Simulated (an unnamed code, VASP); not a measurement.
## Two plane-wave programs on SrCl2

INCAR

```
SYSTEM = SrCl2
PREC = Accurate
ENCUT = 520
EDIFF = 1E-6
ISMEAR = -1
SIGMA = 0.02
LREAL = .FALSE.
LASPH = .TRUE.
NELM = 80
ALGO = Normal
ISIF = 2
LWAVE = .FALSE.
LCHARG = .FALSE.
GGA = PE
NBANDS = 19
```

The input KPOINTS:

```
regular mesh
0
G
  6 6 6
  0 0 0
```

File POSCAR:

```
SrCl2
1.0
    0.0000000000      3.4214021507      3.4976509413
    3.4976509413      0.0000000000      3.4976509413
    3.4976509413      3.4214021507      0.0000000000
Sr Cl
1 2
Direct
    0.0000000000      0.0000000000      0.0000000000
    0.2500000000      0.2500000000      0.2500000000
    0.7500000000      0.7500000000      0.7500000000
```

Input for the unnamed code:

```yaml
crystal:
  lattice:
    - [0.0, 3.4214021507, 3.4976509413]
    - [3.4976509413, 0.0, 3.4976509413]
    - [3.4976509413, 3.4214021507, 0.0]
  atoms:
    - { symbol: Sr, position: [0.0, 0.0, 0.0] }
    - { symbol: Cl, position: [0.25, 0.25, 0.25] }
    - { symbol: Cl, position: [0.75, 0.75, 0.75] }
kpoints:
  mp_grid: { grid: [6, 6, 6] }
  band_path:
    path:
      - [0.0, 0.0, 0.0]
      - [0.5, 0.0, 0.5]
      - [0.625, 0.25, 0.625]
      - [0.375, 0.375, 0.75]
      - [0.5, 0.5, 0.5]
      - [0.5, 0.25, 0.75]
    npoints: 1
hamiltonian:
  xc: pbe
scf:
  occupations: { method: fermi_dirac, width: 0.02 }
  n_extra_bands: 4
output:
  forces: true
  stress: true
  eigenvalues: true
```

Change from the starting cell: uniaxial_y strain -2.2%.

Alike in both runs: task single point; functional PBE; k mesh 6 × 6 × 6; occupations fermi-dirac, width 0.02 eV; no spin polarisation.

|  | VASP | unnamed code |
| --- | --- | --- |
| version | VASP 6.6.1 | unnamed code |
| potentials or method | VASP PAW PBE potentials, release 64 (Sr_sv, Cl) | plane waves, PAW |
| plane-wave cutoff (eV) | 520 | 420 |
| valence electrons in the cell | 24 | 24 |

The unnamed code gave:

* gap on the k mesh at the Fermi level (eV): 5.29
* pressure (GPa): 1.5
* traceless stress, the component that is largest in VASP (GPa): 0.78

Which values does VASP return?

gap on the k mesh at the Fermi level (eV): 5.28; pressure (GPa): 1.6; traceless stress, the component that is largest in VASP (GPa): 0.78.

With one functional, cell and mesh, what is left measures potentials, basis and numerics.

Time and hardware:

|  | unnamed code | VASP |
| --- | --- | --- |
| wall time | 1.2 s | not given |
| run on | 4 threads | 1 core |
| processor | Arm Neoverse V1 | AMD EPYC 7R13 |
| launch command | `dft run input.yaml --threads 4 --pin off --max-ram 4608MiB --backend cpu --events-out ev --progress --plain --runs-dir out` | `mpirun -np 1 vasp_std > vasp.out` |

Each run was timed once on a shared host, so it is rough. A time includes anything else that the run computed. The unnamed code was a development build. These times show the scale of the cost.
